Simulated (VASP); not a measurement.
Set up this calculation in VASP 6.6.1, as the native input.

| Quantity | Value |
| --- | --- |
| Task | band structure |
| Functional | TB-mBJ |
| Potentials or basis | VASP PAW PBE potentials, release 64 (Si, C) |
| Cutoff | 460 eV |
| k mesh | 7 × 7 × 4 |
| Occupations | gaussian, width 0.03 eV |
| Spin | no spin polarisation |
| Tolerance level | standard |
| Purpose | bands |
| Route | KPOINTS_OPT |
| Further INCAR settings | ALGO = Normal; EDIFF = 1e-06; NBANDS = 22 |

SiC:

```
Si C
1.0
     3.07600    0.00000    0.00000
    -1.53800    2.66389    0.00000
     0.00000    0.00000    5.04800
Si C
2 2
Direct
  0.66667 0.33333 0.50000
  0.33333 0.66667 0.00000
  0.66667 0.33333 0.88500
  0.33333 0.66667 0.38500
```

The input as run:

POSCAR

```
SiC
1.0
    3.0760000000      0.0000000000      0.0000000000
   -1.5380000000      2.6638941420      0.0000000000
    0.0000000000      0.0000000000      5.0480000000
Si C
2 2
Direct
    0.6666666667      0.3333333333      0.5000000000
    0.3333333333      0.6666666667      0.0000000000
    0.6666666667      0.3333333333      0.8850000000
    0.3333333333      0.6666666667      0.3850000000
```

INCAR.step1

```
SYSTEM = SiC
ISMEAR   = 0              ! smearing method
SIGMA    = 0.03           ! smearing width, eV
LWAVE    = .TRUE.         ! write WAVECAR
LCHARG   = .FALSE.        ! write CHGCAR
NBANDS   = 22             ! bands
PREC     = Accurate       ! precision mode
LASPH    = .TRUE.         ! aspherical terms in the spheres
LREAL    = .FALSE.        ! projectors in reciprocal space
ALGO     = Normal         ! electronic algorithm
EDIFF    = 1E-5           ! SCF threshold, eV
NELM     = 120            ! most SCF steps
GGA_COMPAT= .FALSE.      
ENCUT    = 460            ! plane-wave cutoff, eV
EFERMI   = MIDGAP       
GGA      = PE             ! functional
```

INCAR.step2

```
SYSTEM = SiC
METAGGA  = MBJ            ! meta-GGA
ISMEAR   = 0              ! smearing method
SIGMA    = 0.03           ! smearing width, eV
LWAVE    = .FALSE.        ! write WAVECAR
LCHARG   = .FALSE.        ! write CHGCAR
NBANDS   = 22             ! bands
PREC     = Accurate       ! precision mode
LASPH    = .TRUE.         ! aspherical terms in the spheres
LREAL    = .FALSE.        ! projectors in reciprocal space
ALGO     = Normal         ! electronic algorithm
EDIFF    = 1E-6           ! SCF threshold, eV
NELM     = 120            ! most SCF steps
GGA_COMPAT= .FALSE.      
ENCUT    = 460            ! plane-wave cutoff, eV
EFERMI   = MIDGAP       
LMIXTAU  = .TRUE.       
ISTART   = 1
```

KPOINTS

```
Automatic mesh
0
Gamma
  7 7 4
  0 0 0
```

KPOINTS_OPT

```
path GMKGALHA,LM,KH
12
line-mode
reciprocal
 0.0000000000  0.0000000000  0.0000000000  G
 0.5000000000  0.0000000000  0.0000000000  M

 0.5000000000  0.0000000000  0.0000000000  M
 0.3333333333  0.3333333333  0.0000000000  K

 0.3333333333  0.3333333333  0.0000000000  K
 0.0000000000  0.0000000000  0.0000000000  G

 0.0000000000  0.0000000000  0.0000000000  G
 0.0000000000  0.0000000000  0.5000000000  A

 0.0000000000  0.0000000000  0.5000000000  A
 0.5000000000  0.0000000000  0.5000000000  L

 0.5000000000  0.0000000000  0.5000000000  L
 0.3333333333  0.3333333333  0.5000000000  H

 0.3333333333  0.3333333333  0.5000000000  H
 0.0000000000  0.0000000000  0.5000000000  A

 0.5000000000  0.0000000000  0.5000000000  L
 0.5000000000  0.0000000000  0.0000000000  M

 0.3333333333  0.3333333333  0.0000000000  K
 0.3333333333  0.3333333333  0.5000000000  H
```

Potentials or basis: VASP PAW PBE potentials, release 64 (Si, C).

The run is started by

```bash
$ cat potpaw_PBE.64/Si/POTCAR potpaw_PBE.64/C/POTCAR > POTCAR
$ cp INCAR.step1 INCAR
$ mpirun -np 1 vasp_std > vasp.out
$ cp INCAR.step2 INCAR
$ mpirun -np 1 vasp_std > vasp.out
```

Results of the run:

The band gap on the k mesh is 3.58 eV (least direct gap 5.12 eV) and the band gap along the path is 3.34 eV (least direct gap 5.07 eV).

Caveat: the mesh misses the band edges, which the band path finds closer together.

It took 41 s on 1 thread of Intel(R) Xeon(R) 6975P-C (Granite Rapids) (shared host), peak memory 0.16 GiB.
